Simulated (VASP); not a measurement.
# BaZrO3 (Pm-3m) in VASP: further runs

The runs below take BaZrO3 through relaxation of cell and atoms, single point, with LDA.

Everything below comes from runs of VASP 6.6.1. Logs are shortened: lines on timing, memory, paths and dates and some standing lists are left out, and cuts for length are marked.

**1. The cell of the first run**

The structure is cubic, space group Pm-3m (No. 221). The conventional cell has a = 4.200 Å, b = 4.200 Å, c = 4.200 Å, α = 90.00°, β = 90.00°, γ = 90.00°. Within 3.9 Å of Ba (site symmetry m-3m) lie 12 O at 2.97 Å and 8 Zr at 3.64 Å. Within 2.8 Å of Zr (site symmetry m-3m) lie 6 O at 2.10 Å. O (site symmetry 4/mmm) has 2 Zr at 2.10 Å within 2.8 Å.

**2. Relaxation of cell and atoms, LDA**

File INCAR:

```
PREC     = Accurate       # precision mode
ENCUT    = 600            # plane-wave cutoff, eV
EDIFF    = 1E-7           # SCF threshold, eV
ISMEAR   = 0              # smearing method
SIGMA    = 0.02           # smearing width, eV
LREAL    = False          # projectors in reciprocal space
LASPH    = True           # aspherical terms in the spheres
NELM     = 120            # most SCF steps
ALGO     = Normal         # electronic algorithm
ISIF     = 3              # what is computed and relaxed
LWAVE    = False          # write WAVECAR
LCHARG   = False          # write CHGCAR
IBRION   = 2              # ionic algorithm
NSW      = 100            # ionic steps
EDIFFG   = -0.002         # ionic threshold
GGA_COMPAT= False        
NELMIN   = 4
```

File KPOINTS:

```
Automatic mesh
0
Gamma
  6 6 6
```

File POSCAR:

```
BaZrO3
1.0
    4.2000000000      0.0000000000      0.0000000000
    0.0000000000      4.2000000000      0.0000000000
    0.0000000000      0.0000000000      4.2000000000
Ba Zr O
1 1 3
Direct
    0.0000000000      0.0000000000      0.0000000000
    0.5000000000      0.5000000000      0.5000000000
    0.5000000000      0.5000000000      0.0000000000
    0.0000000000      0.5000000000      0.5000000000
    0.5000000000      0.0000000000      0.5000000000
```

Potentials or basis: VASP PAW LDA potentials, release 64 (Ba_sv, Zr_sv, O).

Launch:

```sh
$ cat potpaw_LDA.64/Ba_sv/POTCAR potpaw_LDA.64/Zr_sv/POTCAR potpaw_LDA.64/O/POTCAR > POTCAR
$ mpirun -np 1 vasp_std > vasp.out
```

OUTCAR:

```text
PREC = Accurate
   ENCUT = 600
   EDIFF = 1E-7
   ISMEAR = 0
   LREAL = False
   LASPH = True
   NELM = 120
   ISIF = 3
   IBRION = 2
   NSW = 100
   EDIFFG = -0.002
   NELMIN = 4

 ion  position               nearest neighbor table
   1  0.000  0.000  0.000-   3 2.97   4 2.97   5 2.97   4 2.97   5 2.97   3 2.97   4 2.97   4 2.97
                             3 2.97   5 2.97   5 2.97   3 2.97   2 3.64   2 3.64   2 3.64   2 3.64
   2  0.500  0.500  0.500-   3 2.10   4 2.10   5 2.10   3 2.10   5 2.10   4 2.10   1 3.64   1 3.64
                             1 3.64   1 3.64   1 3.64   1 3.64   1 3.64   1 3.64
   3  0.500  0.500  0.000-   2 2.10   2 2.10   1 2.97   1 2.97   1 2.97   1 2.97
   4  0.000  0.500  0.500-   2 2.10   2 2.10   1 2.97   1 2.97   1 2.97   1 2.97
   5  0.500  0.000  0.500-   2 2.10   2 2.10   1 2.97   1 2.97   1 2.97   1 2.97

  LATTYP: Found a simple cubic cell.
 ALAT       =     4.2000000000

  Lattice vectors:

 A1 = (   4.2000000000,   0.0000000000,   0.0000000000)
 A2 = (   0.0000000000,   4.2000000000,   0.0000000000)
 A3 = (   0.0000000000,   0.0000000000,   4.2000000000)

Analysis of symmetry for initial positions (statically):
=====================================================================
 Subroutine PRICEL returns:
 Original cell was already a primitive cell.

 Routine SETGRP: Setting up the symmetry group for a
 simple cubic supercell.

 Subroutine GETGRP returns: Found 48 space group operations
 (whereof 48 operations were pure point group operations)
 out of a pool of 48 trial point group operations.

The static configuration has the point symmetry O_h .

Analysis of symmetry for dynamics (positions and initial velocities):
=====================================================================
 Subroutine PRICEL returns:
 Original cell was already a primitive cell.

 Routine SETGRP: Setting up the symmetry group for a
 simple cubic supercell.

 Subroutine GETGRP returns: Found 48 space group operations
 (whereof 48 operations were pure point group operations)
 out of a pool of 48 trial point group operations.

The dynamic configuration has the point symmetry O_h .

 Subroutine INISYM returns: Found 48 space group operations
 (whereof 48 operations are pure point group operations),
 and found     1 'primitive' translations

----------------------------------------------------------------------------------------

                                     Primitive cell

  volume of cell :      74.0880

  direct lattice vectors                    reciprocal lattice vectors
     4.200000000  0.000000000  0.000000000     0.238095238  0.000000000  0.000000000
     0.000000000  4.200000000  0.000000000     0.000000000  0.238095238  0.000000000
     0.000000000  0.000000000  4.200000000     0.000000000  0.000000000  0.238095238

  length of vectors
     4.200000000  4.200000000  4.200000000     0.238095238  0.238095238  0.238095238

  position of ions in fractional coordinates (direct lattice)
     0.000000000  0.000000000  0.000000000
     0.500000000  0.500000000  0.500000000
     0.500000000  0.500000000  0.000000000
     0.000000000  0.500000000  0.500000000
     0.500000000  0.000000000  0.500000000

  ion indices of the primitive-cell ions
   primitive index   ion index
                 1           1
                 2           2
                 3           3
                 4           4
                 5           5

----------------------------------------------------------------------------------------

 KPOINTS: Automatic mesh

Automatic generation of k-mesh.
 Grid dimensions read from file:
 generate k-points for:    6    6    6

 Generating k-lattice:

  Cartesian coordinates                     Fractional coordinates (reciprocal lattice)
     0.039682540  0.000000000  0.000000000     0.166666667  0.000000000  0.000000000
     0.000000000  0.039682540  0.000000000     0.000000000  0.166666667  0.000000000
     0.000000000  0.000000000  0.039682540     0.000000000  0.000000000  0.166666667

  Length of vectors
     0.039682540  0.039682540  0.039682540

  Shift w.r.t. Gamma in fractional coordinates (k-lattice)
     0.000000000  0.000000000  0.000000000

 Subroutine IBZKPT returns following result:
 ===========================================

 Found     20 irreducible k-points:

 Following reciprocal coordinates:
            Coordinates               Weight
  0.000000  0.000000  0.000000      1.000000
  0.166667  0.000000  0.000000      6.000000
  0.333333  0.000000  0.000000      6.000000
  0.500000  0.000000  0.000000      3.000000
  0.166667  0.166667  0.000000     12.000000
  0.333333  0.166667  0.000000     24.000000
[... 12 lines left out ...]
  0.500000  0.500000  0.333333      6.000000
  0.500000  0.500000  0.500000      1.000000
   k-points           NKPTS =     20   k-points in BZ     NKDIM =     20   number of bands    NBANDS=     24
   number of dos      NEDOS =    301   number of ions     NIONS =      5
   total plane-waves  NPLWV =  46656
   dimension x,y,z NGX =    36 NGY =   36 NGZ =   36
   dimension x,y,z NGXF=    72 NGYF=   72 NGZF=   72
   ions per type =               1   1   3
   NGX,Y,Z   is equivalent  to a cutoff of  14.25, 14.25, 14.25 a.u.
   NGXF,Y,Z  is equivalent  to a cutoff of  28.50, 28.50, 28.50 a.u.
 SYSTEM =  unknown system
   PREC   = accura    normal or accurate (medium, high low for compatibility)
   ISTART =      0    job   : 0-new  1-cont  2-samecut
   ICHARG =      2    charge: 1-file 2-atom 10-const
   ISPIN  =      1    spin polarized calculation?
   LNONCOLLINEAR =      F non collinear calculations
   LSORBIT =      F    spin-orbit coupling
   LASPH  =      T    aspherical Exc in radial PAW
   ENCUT  =  600.0 eV  44.10 Ry    6.64 a.u.   8.39  8.39  8.39*2*pi/ulx,y,z
   NELM   =    120;   NELMIN=  4; NELMDL= -5     # of ELM steps
   EDIFF  = 0.1E-06   stopping-criterion for ELM
   LREAL  =      F    real-space projection
   EDIFFG = -.2E-02   stopping-criterion for IOM
   NSW    =    100    number of steps for IOM
   IBRION =      2    ionic relax: 0-MD 1-quasi-New 2-CG
   NFREE  =      1    steps in history (QN), initial steepest desc. (CG)
   ISIF   =      3    stress and relaxation
   ISYM   =      2    0-nonsym 1-usesym 2-fastsym
   POTIM  = 0.5000    time-step for ionic-motion
   TEBEG  =    0.0;   TEEND  =   0.0 temperature during run
   PSTRESS=    0.0 pullay stress
   NELECT =      40.0000    total number of electrons
   NUPDOWN=      -1.0000    fix difference up-down
   EMIN   =  10.00;   EMAX   =-10.00  energy-range for DOS
   EFERMI =   0.00;   METHOD = LEGACY
   ISMEAR =     0;   SIGMA  =   0.02  broadening in eV -4-tet -1-fermi 0-gaus
   EFERMI_NEDOS =   21; number of points for ismear=-14 and -15
   IALGO  =     38    algorithm
   IMIX   =      4    mixing-type and parameters
     AMIX     =   0.40;   BMIX     =  1.00
     AMIX_MAG =   1.60;   BMIX_MAG =  1.00
  volume/ion in A,a.u.               =      14.82        99.99
  Fermi-wavevector in a.u.,A,eV,Ry     =   1.333047  2.519094 24.177756  1.777015
  Thomas-Fermi vector in A             =   2.461935
   LORBIT       =      0    0 simple, 1 ext, 2 COOP (PROOUT), +10 PAW based schemes
   GGA     = CA    functional components
   LHFCALC =     F    Hartree Fock is set to
   AEXX    =    0.0000 exact exchange contribution
   IVDW    =     0    specifies the selected vdW correction
   LEPSILON=     F    determine dielectric tensor
   LRPA    =     F    only Hartree local field effects (RPA)
 conjugate gradient relaxation of ions
 non-spin polarized calculation
 Gauss-broadening in eV      SIGMA  =   0.02
  energy-cutoff  :      600.00
  volume of cell :       74.09
 maximum number of plane-waves:      2517
 NGX is ok and might be reduce to    36
   NGX = 17   NGY = 17   NGZ = 17

--------------------------------------- Ionic step        1  -------------------------------------------

 number of electron      40.0000014 magnetization

 Free energy of the ion-electron system (eV)
  ---------------------------------------------------
  ext. energy  EPLUGINS =         0.00000000
  ---------------------------------------------------
  free energy    TOTEN  =       -45.71762019 eV

  energy without entropy =      -45.71762019  energy(sigma->0) =      -45.71762019

------------------------ aborting loop because EDIFF is reached ----------------------------------------

  FORCE on cell =-STRESS in cart. coord.  units (eV):
  Direction    XX          YY          ZZ          XY          YZ          ZX
  --------------------------------------------------------------------------------------
  -------------------------------------------------------------------------------------
  Total       -2.2927080     -2.2927080     -2.2927080     -0.0000000     -0.0000000      0.0000000
  in kB      -49.5805639    -49.5805639    -49.5805639     -0.0000000     -0.0000000      0.0000000
  external PRESSURE =     -49.5805639 kB  Pullay stress =       0.0000000 kB

 VOLUME and BASIS-vectors are now :
 -----------------------------------------------------------------------------
  energy-cutoff  :      600.00
  volume of cell :       74.09
      direct lattice vectors                 reciprocal lattice vectors
     4.200000000  0.000000000  0.000000000     0.238095238  0.000000000  0.000000000
     0.000000000  4.200000000  0.000000000     0.000000000  0.238095238  0.000000000
     0.000000000  0.000000000  4.200000000     0.000000000  0.000000000  0.238095238
[... 157 lines left out ...]
 POSITION                                       TOTAL-FORCE (eV/Angst)
 -----------------------------------------------------------------------------------
      0.00000      0.00000      4.15813         0.000000     -0.000000      0.000000
      2.07907      2.07907      2.07907         0.000000      0.000000      0.000000
      2.07907      2.07907      4.15813        -0.000000      0.000000      0.000000
      4.15813      2.07907      2.07907         0.000000      0.000000      0.000000
      2.07907      4.15813      2.07907         0.000000      0.000000      0.000000
 -----------------------------------------------------------------------------------
    total drift:                                0.000000      0.000000      0.000000

  FREE ENERGIE OF THE ION-ELECTRON SYSTEM (eV)
  ---------------------------------------------------
  free  energy   TOTEN  =       -45.7528097198 eV

  energy  without entropy=      -45.7528097198  energy(sigma->0) =      -45.75280972

--------------------------------------- Ionic step        6  -------------------------------------------

 number of electron      39.9999994 magnetization

 Free energy of the ion-electron system (eV)
  ---------------------------------------------------
  ext. energy  EPLUGINS =         0.00000000
  ---------------------------------------------------
  free energy    TOTEN  =       -45.75281359 eV

  energy without entropy =      -45.75281359  energy(sigma->0) =      -45.75281359

 E-fermi :   3.8744     XC(G=0): -11.3571

 val. band max:        3.6457622840   @ k =   0.5000   0.5000   0.5000
 cond. band min:       6.7647514115   @ k =   0.0000   0.0000   0.0000
 fundamental gap:      3.1189891276
 Fermi energy:         3.8744428182

 k-point     1 :       0.0000    0.0000    0.0000
  band No.  band energies     occupation
      1     -42.8666      2.00000
      2     -21.4172      2.00000
      3     -21.2402      2.00000
      4     -21.2402      2.00000
      5     -21.2402      2.00000
      6     -12.4516      2.00000
[... 16 lines left out ...]
     23       6.7648      0.00000
     24       8.1900      0.00000
[... 533 lines left out ...]
 POSITION                                       TOTAL-FORCE (eV/Angst)
 -----------------------------------------------------------------------------------
      0.00000      0.00000     -0.00000         0.000000     -0.000000      0.000000
      2.07885      2.07885      2.07885        -0.000000      0.000000      0.000000
      2.07885      2.07885      0.00000         0.000000     -0.000000      0.000000
     -0.00000      2.07885      2.07885        -0.000000      0.000000      0.000000
      2.07885      0.00000      2.07885         0.000000      0.000000      0.000000
 -----------------------------------------------------------------------------------
    total drift:                                0.000000      0.000000      0.000000

  FREE ENERGIE OF THE ION-ELECTRON SYSTEM (eV)
  ---------------------------------------------------
  free  energy   TOTEN  =       -45.7528135870 eV

  energy  without entropy=      -45.7528135870  energy(sigma->0) =      -45.75281359

 reached required accuracy - stopping structural energy minimisation
```

Wall time 2.7 min (1 thread of Intel Xeon 8481C, shared host); peak memory 0.22 GiB.

What came out:

```
Free energy                           : -45.7528 eV
Relaxed volume                        : 14.37 Å³/atom
Relaxed cell                          : a = 4.158 Å, b = 4.158 Å, c = 4.158 Å, α = 90.00°, β = 90.00°, γ = 90.00°
Space group after relaxing (to 0.1 Å) : Pm-3m (No. 221)
Energy gained by relaxing             : 7.0 meV/atom
Ionic steps                           : 6
Pressure after relaxing               : 0.0 GPa
Band gap on the k mesh                : 3.12 eV (least direct gap 3.31 eV)
```

Step by step:
| step | energy change (eV) | largest force (eV/Å) | pressure (GPa) | volume (Å³) |
| --- | --- | --- | --- | --- |
| 1 | 0.0000 | 0.0000 | -4.96 | 74.09 |
| 2 | 0.0192 | 0.0000 | 6.95 | 69.28 |
| 3 | -0.0352 | 0.0000 | -0.05 | 71.89 |
| 4 | -0.0352 | 0.0000 | 0.06 | 71.85 |
| 5 | -0.0352 | 0.0000 | -0.05 | 71.89 |
| 6 | -0.0352 | 0.0000 | 0.00 | 71.87 |

Final structure:
```yaml
crystal:
  lattice:
    - [4.15770, 0.00000, 0.00000]
    - [0.00000, 4.15770, 0.00000]
    - [0.00000, 0.00000, 4.15770]
  atoms:
    - { symbol: Ba, position: [0.00000, 0.00000, 0.00000] }
    - { symbol: Zr, position: [0.50000, 0.50000, 0.50000] }
    - { symbol: O, position: [0.50000, 0.50000, 0.00000] }
    - { symbol: O, position: [0.00000, 0.50000, 0.50000] }
    - { symbol: O, position: [0.50000, 0.00000, 0.50000] }
```

Caveat: spin-orbit coupling is left out, which moves the levels of the heavy elements. A k mesh can miss the band edges.

**3. Single point, LDA**

This run uses another cell than the first one, of 14.27 Å³/atom.

File INCAR:

```
PREC = Accurate ; ENCUT = 1340
EDIFF = 1E-6 ; ISMEAR = 0
SIGMA = 0.02 ; LREAL = F
LASPH = T ; NELM = 120
ALGO = Normal ; ISIF = 2
LWAVE = F ; LCHARG = T
GGA = CA ; LELF = T
LVHAR = T ; NBANDS = 28
GGA_COMPAT = F
```

KPOINTS is that of step 2.

POSCAR: that of step 2 with these lines changed.

```diff
@@ -2,5 +2,5 @@
 1.0
-    4.2000000000      0.0000000000      0.0000000000
-    0.0000000000      4.2000000000      0.0000000000
-    0.0000000000      0.0000000000      4.2000000000
+    4.1475222560      0.0000000000      0.0000000000
+    0.0000000000      4.1475222560      0.0000000000
+    0.0000000000      0.0000000000      4.1475222560
 Ba Zr O
```

Potentials or basis: VASP PAW LDA potentials, release 64 (Ba_sv, Zr_sv, O_h).

Launch:

```sh
$ cat potpaw_LDA.64/Ba_sv/POTCAR potpaw_LDA.64/Zr_sv/POTCAR potpaw_LDA.64/O_h/POTCAR > POTCAR
$ mpirun -np 1 vasp_std > vasp.out
```

Wall time 2 min (1 thread of Intel Xeon Platinum 8259CL at 2.50GHz (Skylake/Cascade Lake), shared host); peak memory 0.4 GiB.

Results (log left out):

- Free energy: -45.7646 eV
- Pressure: 1.3 GPa
- Band gap on the k mesh: 3.14 eV (least direct gap 3.31 eV)

Levels at points of the mesh, in eV from the valence-band top:
```tsv
k point	band 18	band 19	band 20	band 21	band 22	band 23
(0.00, 0.00, 0.00)	-0.18	-0.18	-0.18	3.14	3.14	3.14
(0.50, 0.00, 0.00)	-1.81	-0.39	-0.39	3.62	5.87	5.87
(0.50, 0.50, 0.00)	-0.93	-0.70	-0.08	5.83	5.83	6.58
(0.50, 0.50, 0.50)	0.00	0.00	0.00	6.04	6.04	6.04
```

Caveat: spin-orbit coupling is left out, which moves the levels of the heavy elements.
